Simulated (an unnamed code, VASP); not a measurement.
## Re in VASP and in the unnamed code

Contents of INCAR:

```
ALGO = Fast
EDIFF = 1E-6
EDIFFG = -0.04
ENCUT = 600
GGA = PS
IBRION = 2
ISIF = 3
ISMEAR = 0
LASPH = T
LCHARG = F
LREAL = F
LWAVE = F
NELM = 60
NSW = 90
PREC = Accurate
SIGMA = 0.1
```

File KPOINTS:

```
k-points
0
Gamma
  9 9 8
```

The input POSCAR:

```
Re
1.0
    2.6496832329      0.0000000000      0.0000000000
   -1.3248416165      2.2946929917      0.0000000000
    0.0000000000      0.0000000000      2.4757977708
Re
1
Direct
    0.0000000000      0.0000000000      0.0000000000
```

Input for the unnamed code:

```yaml
crystal:
  lattice:
    - [2.6496832329, 0.0, 0.0]
    - [-1.3248416165, 2.2946929917, 0.0]
    - [0.0, 0.0, 2.4757977708]
  atoms:
    - { symbol: Re, position: [0.0, 0.0, 0.0] }
basis:
  ecutwfc: 420
kpoints:
  mp_grid: { grid: [9, 9, 8] }
hamiltonian:
  xc: pbesol
scf:
  occupations: { method: gaussian, width: 0.1 }
  lower_state_search: "off"
output:
  forces: true
  stress: true
  eigenvalues: true
relax:
  adjacent_minimum: "off"
  f_tol: 0.04
  max_steps: 70
  cell: { stress_tol: 0.4 }
```

Alike in both runs: task relaxation of cell and atoms; functional PBEsol; k mesh 9 × 9 × 8; occupations gaussian, width 0.1 eV; no spin polarisation.

|  | VASP | unnamed code |
| --- | --- | --- |
| version | VASP 6.6.1 | unnamed code |
| potentials or method | VASP PAW PBE potentials, release 64 (Re) | scalar-relativistic, plane waves, PAW |
| plane-wave cutoff (eV) | 600 | 420 |
| valence electrons in the cell | 7 | 15 |

The unnamed code gave:

| Quantity | Value |
| --- | --- |
| gap on the k mesh at the Fermi level, each at its own relaxed structure (eV) | none |
| relaxed volume (Å³/atom) | 15.92 |
| relaxed length of the cell vector where the two differ most in proportion (Å) | 2.438 |

Task: Which values does VASP return?

Result: gap on the k mesh at the Fermi level, each at its own relaxed structure (eV): none; relaxed volume (Å³/atom): 15.89; relaxed length of the cell vector where the two differ most in proportion (Å): 2.430.

VASP's potentials were made for PBE, not for PBEsol. A gap of «none» marks a metal or a gap that the smearing closes. VASP's potentials hold 7 valence electrons a cell and the unnamed code's 15, so a difference there can come from the potentials and not from the codes.

Neither program's run includes spin-orbit coupling.
